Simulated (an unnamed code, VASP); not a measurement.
**TiSe2 in VASP and in the unnamed code**

INCAR

```
PREC = Accurate
ENCUT = 500
EDIFF = 1E-6
ISMEAR = -1
SIGMA = 0.05
LREAL = F
LASPH = T
NELM = 120
ALGO = Normal
ISIF = 2
LWAVE = F
LCHARG = F
GGA = B5
ALDAX = 1.0
AGGAX = 1.0
AGGAC = 1.0
ALDAC = 0.0
NBANDS = 19
GGA_COMPAT = F
```

File KPOINTS:

```
regular mesh
0
Gamma
  9 9 5
```

POSCAR

```
TiSe2
1.0
    3.4882103579      0.0000000000      0.0000000000
   -1.7441051790      3.0208787837      0.0000000000
    0.0000000000      0.0000000000      5.9228549177
Se Ti
2 1
Direct
    0.6666666667      0.3333333333      0.7448000000
    0.3333333333      0.6666666667      0.2552000000
    0.0000000000      0.0000000000      0.0000000000
```

The input input.yaml:

```yaml
crystal:
  lattice:
    - [3.4882103579, 0.0, 0.0]
    - [-1.744105179, 3.0208787837, 0.0]
    - [0.0, 0.0, 5.9228549177]
  atoms:
    - { symbol: Se, position: [0.6666666667, 0.3333333333, 0.7448] }
    - { symbol: Se, position: [0.3333333333, 0.6666666667, 0.2552] }
    - { symbol: Ti, position: [0.0, 0.0, 0.0] }
hamiltonian:
  xc: blyp
  pseudopotentials: { kind: paw }
kpoints:
  mp_grid: { grid: [9, 9, 5] }
scf:
  occupations: { method: fermi_dirac, width: 0.05 }
output:
  forces: true
  stress: true
  eigenvalues: true
  write_density: true
  write_potential: true
  elf: true
  volumetric_format: npy
```

Alike in both runs: task single point; functional BLYP; k mesh 9 × 9 × 5; occupations fermi-dirac, width 0.05 eV; no spin polarisation.

|  | VASP | unnamed code |
| --- | --- | --- |
| version | VASP 6.6.1 | unnamed code |
| potentials or method | VASP PAW PBE potentials, release 64 (Se, Ti_sv) | unnamed-code PAW |
| plane-wave cutoff (eV) | 500 | 420 |
| valence electrons in the cell | 24 | 44 |

VASP gave:

```
gap on the k mesh at the Fermi level (eV)                     : none
pressure (GPa)                                                : 10.4
traceless stress, the component that is largest in VASP (GPa) : -0.16
rms of the force components (eV/Å)                            : 0.307
```

Task: Estimate the unnamed code's values.

Result: gap on the k mesh at the Fermi level (eV): none; pressure (GPa): 10.1; traceless stress, the component that is largest in VASP (GPa): -0.18; rms of the force components (eV/Å): 0.287.

VASP's potentials were made for PBE, not for BLYP. Atom by atom the forces differ by 0.021 eV/Å (rms over components). A gap of «none» marks a metal or a gap that the smearing closes. The functional is the same, so the differences come from potentials, cutoffs and numerics. VASP's potentials hold 24 valence electrons a cell and the unnamed code's 44, so a difference there can come from the potentials and not from the codes.

Cost of the runs:

|  | VASP | unnamed code |
| --- | --- | --- |
| wall time | not given | 2.4 s |
| run on | 1 core | 2 threads |
| processor | AMD EPYC 9R45 (Zen 5) | Arm Neoverse V2 |
| launch command | `mpirun -np 1 vasp_std > vasp.out` | `dft run input.yaml --threads 2 --pin off --max-ram 5120MiB --backend cpu --events-out ev --progress --plain --runs-dir out` |

Each time is that of a single run on a host shared with other jobs, which can slow it. A run may also have computed things that aren't shown. The unnamed code was a development build.
